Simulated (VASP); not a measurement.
# HfB2 (P6/mmm) in VASP: a series of runs

Runs on HfB2. Level: PBE. Tasks: single point, relaxation of cell and atoms.

Program: VASP 6.6.1. These are calculated values, not measurements. Logs are shortened: lines on timing, memory, paths and dates and some standing lists are left out, and cuts for length are marked.

**1. The cell of the first run**

The structure is hexagonal, space group P6/mmm (No. 191). Conventional cell: a = 3.145 Å, b = 3.145 Å, c = 3.487 Å, α = 90.00°, β = 90.00°, γ = 120.00°. Hf (site symmetry 6/mmm) has 12 B at 2.52 Å and 6 Hf at 3.15 Å within 3.3 Å. Within 2.4 Å of B (site symmetry -6m2) lie 3 B at 1.82 Å.

**2. Single point, PBE**

Contents of INCAR:

```
ALGO = Normal
EDIFF = 1E-6
ENCUT = 520
GGA = PE
ISIF = 2
ISMEAR = 0
LASPH = True
LCHARG = True
LELF = True
LREAL = False
LVHAR = True
LWAVE = False
NBANDS = 15
NELM = 60
PREC = Accurate
SIGMA = 0.05
```

Contents of KPOINTS:

```
k-points
0
Gamma
  14 14 12
```

Contents of POSCAR:

```
HfB2
1.0
    3.1453127744      0.0000000000      0.0000000000
   -1.5726563872      2.7239207655      0.0000000000
    0.0000000000      0.0000000000      3.4867733264
Hf B
1 2
Direct
    0.0000000000      0.0000000000      0.0000000000
    0.3333333333      0.6666666667      0.5000000000
    0.6666666667      0.3333333333      0.5000000000
```

Potentials or basis: VASP PAW PBE potentials, release 64 (Hf_pv, B).

The run is started by

```
$ cat potpaw_PBE.64/Hf_pv/POTCAR potpaw_PBE.64/B/POTCAR > POTCAR
$ mpirun -np 1 vasp_std > vasp.out
```

OUTCAR:

```text
EDIFF = 1E-6
   ENCUT = 520
   GGA = PE
   ISIF = 2
   ISMEAR = 0
   LASPH = True
   LREAL = False
   NELM = 60
   PREC = Accurate

 ion  position               nearest neighbor table
   1  0.000  0.000  0.000-   2 2.52   3 2.52   2 2.52   3 2.52   3 2.52   3 2.52   2 2.52   2 2.52
                             3 2.52   3 2.52   2 2.52   2 2.52
   2  0.333  0.667  0.500-   3 1.82   3 1.82   3 1.82   1 2.52   1 2.52   1 2.52   1 2.52   1 2.52
                             1 2.52
   3  0.667  0.333  0.500-   2 1.82   2 1.82   2 1.82   1 2.52   1 2.52   1 2.52   1 2.52   1 2.52
                             1 2.52

  LATTYP: Found a hexagonal cell.
 ALAT       =     3.1453127744
 C/A-ratio  =     1.1085617160

  Lattice vectors:

 A1 = (   3.1453127744,   0.0000000000,   0.0000000000)
 A2 = (  -1.5726563872,   2.7239207655,   0.0000000000)
 A3 = (   0.0000000000,   0.0000000000,   3.4867733264)

Analysis of symmetry for initial positions (statically):
=====================================================================
 Subroutine PRICEL returns:
 Original cell was already a primitive cell.

 Routine SETGRP: Setting up the symmetry group for a
 hexagonal supercell.

 Subroutine GETGRP returns: Found 24 space group operations
 (whereof 24 operations were pure point group operations)
 out of a pool of 24 trial point group operations.

The static configuration has the point symmetry D_6h.

Analysis of symmetry for dynamics (positions and initial velocities):
=====================================================================
 Subroutine PRICEL returns:
 Original cell was already a primitive cell.

 Routine SETGRP: Setting up the symmetry group for a
 hexagonal supercell.

 Subroutine GETGRP returns: Found 24 space group operations
 (whereof 24 operations were pure point group operations)
 out of a pool of 24 trial point group operations.

The dynamic configuration has the point symmetry D_6h.

 Subroutine INISYM returns: Found 24 space group operations
 (whereof 24 operations are pure point group operations),
 and found     1 'primitive' translations

----------------------------------------------------------------------------------------

                                     Primitive cell

  volume of cell :      29.8732

  direct lattice vectors                    reciprocal lattice vectors
     3.145312774  0.000000000  0.000000000     0.317933405  0.183558937  0.000000000
    -1.572656387  2.723920765  0.000000000     0.000000000  0.367117874  0.000000000
     0.000000000  0.000000000  3.486773326     0.000000000  0.000000000  0.286798110

  length of vectors
     3.145312774  3.145312774  3.486773326     0.367117874  0.367117874  0.286798110

  position of ions in fractional coordinates (direct lattice)
     0.000000000  0.000000000  0.000000000
     0.333333333  0.666666667  0.500000000
     0.666666667  0.333333333  0.500000000

  ion indices of the primitive-cell ions
   primitive index   ion index
                 1           1
                 2           2
                 3           3

----------------------------------------------------------------------------------------

 KPOINTS: k-points

Automatic generation of k-mesh.
 Grid dimensions read from file:
 generate k-points for:   14   14   12

 Generating k-lattice:

  Cartesian coordinates                     Fractional coordinates (reciprocal lattice)
     0.022709529  0.013111353  0.000000000     0.071428571  0.000000000  0.000000000
     0.000000000  0.026222705  0.000000000     0.000000000  0.071428571  0.000000000
     0.000000000  0.000000000  0.023899842     0.000000000  0.000000000  0.083333333

  Length of vectors
     0.026222705  0.026222705  0.023899842

  Shift w.r.t. Gamma in fractional coordinates (k-lattice)
     0.000000000  0.000000000  0.000000000

 Subroutine IBZKPT returns following result:
 ===========================================

 Found    168 irreducible k-points:

 Following reciprocal coordinates:
            Coordinates               Weight
  0.000000  0.000000  0.000000      1.000000
  0.071429  0.000000  0.000000      6.000000
  0.142857  0.000000  0.000000      6.000000
  0.214286 -0.000000  0.000000      6.000000
  0.285714 -0.000000  0.000000      6.000000
  0.357143 -0.000000  0.000000      6.000000
[... 16 lines left out ...]
  0.285714  0.285714  0.000000      6.000000
  0.357143  0.285714  0.000000      6.000000
 [... further k-points ...]
   k-points           NKPTS =    168   k-points in BZ     NKDIM =    168   number of bands    NBANDS=     15
   number of dos      NEDOS =    301   number of ions     NIONS =      3
   total plane-waves  NPLWV =  16128
   dimension x,y,z NGX =    24 NGY =   24 NGZ =   28
   dimension x,y,z NGXF=    48 NGYF=   48 NGZF=   56
   ions per type =               1   2
   NGX,Y,Z   is equivalent  to a cutoff of  12.69, 12.69, 13.35 a.u.
   NGXF,Y,Z  is equivalent  to a cutoff of  25.37, 25.37, 26.70 a.u.
 SYSTEM =  unknown system
   PREC   = accura    normal or accurate (medium, high low for compatibility)
   ISTART =      0    job   : 0-new  1-cont  2-samecut
   ICHARG =      2    charge: 1-file 2-atom 10-const
   ISPIN  =      1    spin polarized calculation?
   LNONCOLLINEAR =      F non collinear calculations
   LSORBIT =      F    spin-orbit coupling
   LASPH  =      T    aspherical Exc in radial PAW
   ENCUT  =  520.0 eV  38.22 Ry    6.18 a.u.   5.85  5.85  6.48*2*pi/ulx,y,z
   NELM   =     60;   NELMIN=  2; NELMDL= -5     # of ELM steps
   EDIFF  = 0.1E-05   stopping-criterion for ELM
   LREAL  =      F    real-space projection
   EDIFFG = 0.1E-04   stopping-criterion for IOM
   NSW    =      0    number of steps for IOM
   IBRION =     -1    ionic relax: 0-MD 1-quasi-New 2-CG
   NFREE  =      0    steps in history (QN), initial steepest desc. (CG)
   ISIF   =      2    stress and relaxation
   ISYM   =      2    0-nonsym 1-usesym 2-fastsym
   POTIM  = 0.5000    time-step for ionic-motion
   TEBEG  =    0.0;   TEEND  =   0.0 temperature during run
   PSTRESS=    0.0 pullay stress
   NELECT =      16.0000    total number of electrons
   NUPDOWN=      -1.0000    fix difference up-down
   EMIN   =  10.00;   EMAX   =-10.00  energy-range for DOS
   EFERMI =   0.00;   METHOD = LEGACY
   ISMEAR =     0;   SIGMA  =   0.05  broadening in eV -4-tet -1-fermi 0-gaus
   EFERMI_NEDOS =   21; number of points for ismear=-14 and -15
   IALGO  =     38    algorithm
   IMIX   =      4    mixing-type and parameters
     AMIX     =   0.40;   BMIX     =  1.00
     AMIX_MAG =   1.60;   BMIX_MAG =  1.00
  volume/ion in A,a.u.               =       9.96        67.20
  Fermi-wavevector in a.u.,A,eV,Ry     =   1.329497  2.512386 24.049158  1.767563
  Thomas-Fermi vector in A             =   2.458655
   LORBIT       =      0    0 simple, 1 ext, 2 COOP (PROOUT), +10 PAW based schemes
   GGA     = PE    functional components
   LHFCALC =     F    Hartree Fock is set to
   AEXX    =    0.0000 exact exchange contribution
   IVDW    =     0    specifies the selected vdW correction
   LEPSILON=     F    determine dielectric tensor
   LRPA    =     F    only Hartree local field effects (RPA)
 non-spin polarized calculation
 Gauss-broadening in eV      SIGMA  =   0.05
  energy-cutoff  :      520.00
  volume of cell :       29.87
 maximum number of plane-waves:       818
 NGX is ok and might be reduce to    24

 number of electron      15.9999997 magnetization

 Free energy of the ion-electron system (eV)
  ---------------------------------------------------
  ext. energy  EPLUGINS =         0.00000000
  ---------------------------------------------------
  free energy    TOTEN  =       -26.40035167 eV

  energy without entropy =      -26.39994132  energy(sigma->0) =      -26.40014649

 E-fermi :   7.6464     XC(G=0): -12.5717

 val. band max:        7.6326495464   @ k =   0.3571   0.2143   0.0000
 cond. band min:       7.6739699476   @ k =   0.2857   0.2143   0.0000
 fundamental gap:      0.0413204012
 Fermi energy:         7.6464385560

 k-point     1 :       0.0000    0.0000    0.0000
  band No.  band energies     occupation
      1     -23.0247      2.00000
      2     -22.5311      2.00000
      3     -22.5311      2.00000
      4      -6.0958      2.00000
      5       4.6377      2.00000
      6       4.7436      2.00000
      7       4.7436      2.00000
      8       4.8435      2.00000
      9      11.6278      0.00000
     10      11.6278      0.00000
     11      12.2592      0.00000
     12      12.2592      0.00000
     13      12.5866      0.00000
     14      12.5974      0.00000
     15      12.5974      0.00000

 k-point     2 :       0.0714    0.0000    0.0000
  band No.  band energies     occupation
      1     -23.0183      2.00000
      2     -22.5706      2.00000
      3     -22.5398      2.00000
      4      -5.9859      2.00000
      5       4.4239      2.00000
      6       4.7367      2.00000
      7       4.7482      2.00000
      8       4.7500      2.00000
      9      11.3351      0.00000
     10      11.5503      0.00000
     11      11.6717      0.00000
     12      11.7703      0.00000
     13      12.9655      0.00000
     14      13.2862      0.00000
     15      13.5054      0.00000
[... 365 lines left out ...]
      3     -22.8832      2.00000
      4      -1.7768      2.00000
      5      -0.1371      2.00000
      6       0.6946      2.00000
      7       4.3524      2.00000
      8       6.0108      2.00000
      9       8.8597      0.00000
     10       8.8747      0.00000
     11      12.2278      0.00000
     12      16.1525      0.00000
     13      16.6628      0.00000
     14      17.1602      0.00000
     15      18.6920      0.00000

 k-point    24 :       0.3571    0.2857    0.0000
  band No.  band energies     occupation
      1     -23.1070      2.00000
      2     -22.9934      2.00000
      3     -22.8791      2.00000
      4      -0.8644      2.00000
      5      -0.8279      2.00000
      6       0.3270      2.00000
      7       4.6411      2.00000
      8       5.5127      2.00000
      9       8.7688      0.00000
     10       9.7122      0.00000
     11      11.3253      0.00000
     12      16.3037      0.00000
     13      17.3604      0.00000
     14      17.9815      0.00000
     15      19.4152      0.00000

 [... further k-points ...]

------------------------ aborting loop because EDIFF is reached ----------------------------------------

  FORCE on cell =-STRESS in cart. coord.  units (eV):
  Direction    XX          YY          ZZ          XY          YZ          ZX
  --------------------------------------------------------------------------------------
  -------------------------------------------------------------------------------------
  Total       -0.0858383     -0.0858383     -0.0347033      0.0000000      0.0000000      0.0000000
  in kB       -4.6037302     -4.6037302     -1.8612263      0.0000000      0.0000000      0.0000000
  external PRESSURE =      -3.6895622 kB  Pullay stress =       0.0000000 kB

 VOLUME and BASIS-vectors are now :
 -----------------------------------------------------------------------------
  energy-cutoff  :      520.00
  volume of cell :       29.87
      direct lattice vectors                 reciprocal lattice vectors
     3.145312774  0.000000000  0.000000000     0.317933405  0.183558937  0.000000000
    -1.572656387  2.723920765  0.000000000     0.000000000  0.367117874  0.000000000
     0.000000000  0.000000000  3.486773326     0.000000000  0.000000000  0.286798110

 POSITION                                       TOTAL-FORCE (eV/Angst)
 -----------------------------------------------------------------------------------
      0.00000      0.00000      0.00000         0.000000      0.000000      0.000000
     -0.00000      1.81595      1.74339        -0.000000      0.000000      0.000000
      1.57266      0.90797      1.74339         0.000000     -0.000000     -0.000000
 -----------------------------------------------------------------------------------
    total drift:                               -0.000000      0.000000      0.000000

  FREE ENERGIE OF THE ION-ELECTRON SYSTEM (eV)
  ---------------------------------------------------
  free  energy   TOTEN  =       -26.4003516652 eV

  energy  without entropy=      -26.3999413173  energy(sigma->0) =      -26.40014649
```

Run time: 60 s. Hardware: 1 thread of Intel Xeon 8481C, shared host; peak memory 0.2 GiB.

What came out:

* Free energy: -26.4004 eV
* Pressure: -0.4 GPa
* Band gap on the k mesh: zero (bands 8 and 9 overlap by 1.00 eV)

Levels at points of the mesh, in eV from the Fermi level:
| k point | band 5 | band 6 | band 7 | band 8 | band 9 | band 10 | band 11 | band 12 |
| --- | --- | --- | --- | --- | --- | --- | --- | --- |
| (0.00, 0.00, 0.00) | -3.01 | -2.90 | -2.90 | -2.80 | 3.98 | 3.98 | 4.61 | 4.61 |
| (0.50, 0.00, 0.00) | -9.07 | -4.13 | -3.45 | -2.87 | 2.08 | 2.69 | 5.52 | 5.67 |
| (0.00, 0.00, 0.50) | -8.36 | -1.21 | -1.21 | 0.30 | 0.30 | 0.98 | 0.98 | 2.19 |
| (0.50, 0.00, 0.50) | -7.52 | -4.97 | -4.70 | -2.70 | 3.95 | 4.10 | 6.20 | 7.12 |

Caveat: spin-orbit coupling is left out, which moves the levels of the heavy elements.

**3. Relaxation of cell and atoms, PBE**

This run uses another cell than the first one, of 9.90 Å³/atom.

Contents of INCAR:

```
SYSTEM = HfB2
PREC = Accurate
ENCUT = 600
EDIFF = 1E-6
ISMEAR = 0
SIGMA = 0.05
LREAL = .False.
LASPH = .True.
NELM = 60
ALGO = Normal
ISIF = 3
LWAVE = .False.
LCHARG = .False.
GGA = PE
IBRION = 2
NSW = 80
EDIFFG = -0.01
```

Contents of KPOINTS:

```
Automatic mesh
0
Gamma
  14 14 12
  0 0 0
```

Contents of POSCAR:

```
HfB2
1.0
    3.1400000000      0.0000000000      0.0000000000
   -1.5700000000      2.7193197679      0.0000000000
    0.0000000000      0.0000000000      3.4800000000
Hf B
1 2
Direct
    0.0000000000      0.0000000000      0.0000000000
    0.3333333333      0.6666666667      0.5000000000
    0.6666666667      0.3333333333      0.5000000000
```

Potentials or basis: VASP PAW PBE potentials, release 64 (Hf_pv, B).

The run is started by

```
$ cat potpaw_PBE.64/Hf_pv/POTCAR potpaw_PBE.64/B/POTCAR > POTCAR
$ mpirun -np 1 vasp_std > vasp.out
```

Wall time 2.4 min (1 thread of Intel Xeon 8481C, shared host); peak memory 0.23 GiB.

The run converged. Its results:

```yaml
Free_energy: -26.4024 eV
Relaxed_volume: 9.94 Å³/atom
Relaxed_cell: a = 3.144 Å, b = 3.144 Å, c = 3.485 Å, α = 90.00°, β = 90.00°, γ = 120.00°
Space_group_after_relaxing_to_0.1_Å: P6/mmm (No. 191)
Energy_gained_by_relaxing: 0.1 meV/atom
Ionic_steps: 3
Pressure_after_relaxing: 0.0 GPa
Band_gap_on_the_k_mesh: zero (bands 8 and 9 overlap by 1.00 eV)
```

Stress tensor (GPa, compression positive):
```
-0.08  0.00  0.00
 0.00 -0.08  0.00
 0.00  0.00  0.14
```

The path:
```tsv
step	energy change (eV)	largest force (eV/Å)	pressure (GPa)	volume (Å³)
1	0.0000	0.0000	0.97	29.71
2	0.0002	0.0000	-1.22	29.97
3	-0.0003	0.0000	-0.01	29.83
```

Final structure:
```yaml
crystal:
  lattice:
    - [3.14370, 0.00000, 0.00000]
    - [-1.57185, 2.72253, 0.00000]
    - [0.00000, 0.00000, 3.48508]
  atoms:
    - { symbol: Hf, position: [0.00000, 0.00000, 0.00000] }
    - { symbol: B, position: [0.33333, 0.66667, 0.50000] }
    - { symbol: B, position: [0.66667, 0.33333, 0.50000] }
```

Levels at points of the mesh, in eV from the Fermi level:
```
           k point  band 4  band 5  band 6  band 7  band 8  band 9  band 10  band 11  band 12
(0.00, 0.00, 0.00)  -13.75   -3.01   -2.91   -2.91   -2.80    3.99     3.99     4.62     4.62
(0.50, 0.00, 0.00)   -9.78   -9.07   -4.13   -3.45   -2.87    2.08     2.70     5.53     5.68
(0.00, 0.00, 0.50)  -11.36   -8.37   -1.21   -1.21    0.30    0.30     0.98     0.98     2.20
(0.50, 0.00, 0.50)  -10.34   -7.53   -4.97   -4.71   -2.70    3.96     4.11     6.21     7.14
```

Caveat: spin-orbit coupling is left out, which moves the levels of the heavy elements. Zero-point motion and thermal expansion aren't in these numbers.

The gap in the log of VASP goes by the Fermi energy; the results here count the filled bands.